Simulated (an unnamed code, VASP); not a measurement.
## CdTeH2: VASP beside the unnamed code

```
CELL_PARAMETERS angstrom
4.67955 0.00000 0.00000
-2.33977 4.05261 0.00000
0.00000 0.00000 18.52995
ATOMIC_POSITIONS crystal
Cd 0.33333 0.66667 0.24447
Te 0.66667 0.33333 0.21587
H 0.90778 0.09222 0.28602
H 0.09222 0.90778 0.28602
```

Alike in both runs: task single point; functional PBE; dispersion D3(BJ); k mesh 6 × 6 × 1; occupations gaussian, width 0.05 eV; no spin polarisation.

|  | VASP | unnamed code |
| --- | --- | --- |
| version | VASP 6.6.1 | unnamed code |
| potentials or method | VASP PAW PBE potentials, release 64 (Cd, Te, H), cutoff 400 eV | scalar-relativistic, plane waves, PAW |
| valence electrons in the cell | 20 | 38 |

|  | VASP | unnamed code | unnamed code less VASP |
| --- | --- | --- | --- |
| gap on the k mesh at the Fermi level (eV) | 0.72 | 0.72 | +0.005 |
| least direct gap on the mesh (eV) | 1.31 | 1.32 | +0.005 |
| rms of the force components (eV/Å) | 0.987 | 0.985 | -0.0018 |

Atom by atom the forces differ by 0.005 eV/Å (rms over components). VASP's potentials hold 20 valence electrons a cell and the unnamed code's 38, so a difference there can come from the potentials and not from the codes.

Spin-orbit coupling is off throughout.

Cost of the runs:

- unnamed code: 11 s of wall time on 1 thread of an Intel Xeon Platinum 8259CL (Skylake/Cascade Lake), started by `dft run input.yaml --threads 1 --pin off --max-ram 3072MiB --backend cpu --events-out ev --progress --plain --runs-dir out`.

Each time is that of a single run on a shared host, so it is rough. A time includes anything else that the run computed. The unnamed code was a development build.
